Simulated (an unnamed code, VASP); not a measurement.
## Sn in VASP and in the unnamed code

```xyz
2
Lattice="-2.8189 2.8189 1.6911 2.8189 -2.8189 1.6911 2.8189 2.8189 -1.6911" Properties=species:S:1:pos:R:3 pbc="T T T"
Sn    0.0000    2.8189    0.8455
Sn    0.0000    0.0000    0.0000
```

Alike in both runs: task single point; functional PBEsol; k mesh 24 × 24 × 24; occupations gaussian, width 0.15 eV; no spin polarisation.

```csv
,VASP,unnamed code
version,VASP 6.6.1,unnamed code
potentials or method,"VASP PAW PBE potentials, release 64 (Sn_d)","scalar-relativistic, plane waves, PAW"
plane-wave cutoff (eV),520,420
valence electrons in the cell,28,28
```

```tsv
	VASP	unnamed code	unnamed code less VASP
gap on the k mesh at the Fermi level (eV)	none	none	-
pressure (GPa)	0.8	0.9	+0.05
traceless stress, the component that is largest in VASP (GPa)	-3.51	-3.50	+0.011
```

VASP's potentials were made for PBE, not for PBEsol. A gap of «none» marks a metal or a gap that the smearing closes. With one functional, cell and mesh, what is left measures potentials, basis and numerics.

Time and hardware:

|  | VASP | unnamed code |
| --- | --- | --- |
| wall time | not given | 46 s |
| run on | 1 core | 1 thread |
| processor | Intel Xeon 6975P-C (Granite Rapids) | Intel Xeon at 2.7 GHz |
| launch command | `mpirun -np 1 vasp_std > vasp.out` | `dft run input.yaml --threads 1 --pin off --max-ram 2560MiB --backend cpu --events-out ev --progress --plain --runs-dir out` |

Each run was timed once on a host shared with other jobs, which can slow it. A time includes anything else that the run computed. The unnamed code was a development build. These times show the scale of the cost.
